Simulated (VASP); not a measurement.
A run of VASP 6.6.1 is set up as follows.

Contents of INCAR:

```
  PREC = Accurate
  ENCUT = 520
  EDIFF = 1E-6
  ISMEAR = 0
  SIGMA = 0.03
  LREAL = False
  LASPH = True
  NELM = 120
  ALGO = Normal
  ISIF = 2
  LWAVE = False
  LCHARG = False
  LDIPOL = True
  IDIPOL = 3
  DIPOL = 0.5 0.5 0.500
  GGA = PS
  NBANDS = 73
  GGA_COMPAT = False
  NELMDL = -8
```

Contents of KPOINTS:

```
regular mesh
0
Gamma
  9 9 1
```

The input POSCAR:

```
ZrO2
1.0
    3.5810392608      0.0000000000      0.0000000000
   -1.7905196304      3.1012709718      0.0000000000
    0.0000000000      0.0000000000     27.1575321349
O Zr
10 5
Direct
    1.0000000000      0.0000000000      0.2573910014
    0.3333333333      0.6666666667      0.3131637550
    0.6666666667      0.3333333333      0.3648058784
    1.0000000000      1.0000000000      0.4189219751
    0.3333333333      0.6666666667      0.4731476171
    0.6666666667      0.3333333333      0.5268523838
    1.0000000000      0.0000000000      0.5810780261
    0.3333333333      0.6666666667      0.6351941227
    0.6666666667      0.3333333333      0.6868362478
    1.0000000000      0.0000000000      0.7426089970
    0.6666666667      0.3333333333      0.2862624453
    0.3333333333      0.6666666667      0.3920247392
    0.0000000000      0.0000000000      0.4999999997
    0.6666666667      0.3333333333      0.6079752589
    0.3333333333      0.6666666667      0.7137375524
```

Potentials or basis: VASP PAW PBE potentials, release 64 (O, Zr_sv).

Launch:

```bash
$ cat potpaw_PBE.64/O/POTCAR potpaw_PBE.64/Zr_sv/POTCAR > POTCAR
$ mpirun -np 1 vasp_std > vasp.out
```

Q: Estimate the largest force.

A: 0.037 eV/Å.

Q: What does it give for the band gap on the k mesh?

A: 3.52 eV (least direct gap 3.85 eV).

Forces on the atoms (eV/Å):
```
O    0.000  0.000 -0.015
O    0.000  0.000 -0.011
O    0.000  0.000  0.010
O    0.000  0.000  0.001
O    0.000  0.000 -0.002
O    0.000  0.000  0.002
O    0.000  0.000 -0.001
O    0.000  0.000 -0.010
O    0.000  0.000  0.011
O    0.000  0.000  0.015
Zr   0.000  0.000 -0.037
Zr   0.000  0.000  0.007
Zr   0.000  0.000  0.000
Zr   0.000  0.000 -0.007
Zr   0.000  0.000  0.037
```

Caveat: the PAW data sets were made with another functional, which shifts forces and pressure a little.

Cost: the PBEsol single point behind this (15 atoms in its input) took 13 min on one MPI rank of virtual AMD Turin. The host was shared with other jobs, which can slow a run.
